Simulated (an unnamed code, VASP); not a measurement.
# Two plane-wave programs on BaY

File INCAR:

```
SYSTEM = BaY
ALGO = Normal
EDIFF = 1E-6
ENCUT = 520
GGA = PE
ISIF = 2
ISMEAR = 0
LASPH = .True.
LCHARG = .False.
LREAL = .False.
LWAVE = .False.
NBANDS = 18
NELM = 60
PREC = Accurate
SIGMA = 0.1
```

Contents of KPOINTS:

```
k-points
0
Gamma
  4 4 4
  0 0 0
```

The input POSCAR:

```
BaY
1.0
    4.0433183503      0.0000000000      0.0000000000
    0.0000000000      4.0433183503      0.0000000000
    0.0000000000      0.0000000000      4.0433183503
Ba Y
1 1
Direct
    0.0000000000      0.0000000000      0.0000000000
    0.5000000000      0.5000000000      0.5000000000
```

Input for the unnamed code:

```yaml
crystal:
  lattice:
    - [4.0433183503, 0.0, 0.0]
    - [0.0, 4.0433183503, 0.0]
    - [0.0, 0.0, 4.0433183503]
  atoms:
    - { symbol: Ba, position: [0.0, 0.0, 0.0] }
    - { symbol: "Y", position: [0.5, 0.5, 0.5] }
basis:
  ecutwfc: 420
kpoints:
  mp_grid: { grid: [4, 4, 4] }
hamiltonian:
  xc: pbe
scf:
  occupations: { method: gaussian, width: 0.1 }
  lower_state_search: "off"
output:
  forces: true
  stress: true
  eigenvalues: true
```

Alike in both runs: task single point; functional PBE; k mesh 4 × 4 × 4; occupations gaussian, width 0.1 eV; no spin polarisation.

```csv
,VASP,unnamed code
version,VASP 6.6.1,unnamed code
potentials or method,"VASP PAW PBE potentials, release 64 (Ba_sv, Y_sv)","scalar-relativistic, plane waves, PAW"
plane-wave cutoff (eV),520,420
valence electrons in the cell,21,21
```

|  | VASP | unnamed code | unnamed code less VASP |
| --- | --- | --- | --- |
| gap on the k mesh at the Fermi level (eV) | none | none | - |
| pressure (GPa) | 8.3 | 7.6 | -0.71 |

A gap of «none» marks a metal or a gap that the smearing closes.

The k mesh is coarse, so the values compare programs but aren't converged. Neither program's run includes spin-orbit coupling.

Run times:

- unnamed code: 1 s of wall time on 1 thread of an Arm Neoverse V1, started by `dft run input.yaml --threads 1 --pin off --max-ram 2560MiB --backend cpu --events-out ev --progress --plain --runs-dir out`.

Each time is that of a single run on a host shared with other jobs, which can slow it. A time includes anything else that the run computed. The unnamed code was a development build. These times show the scale of the cost.
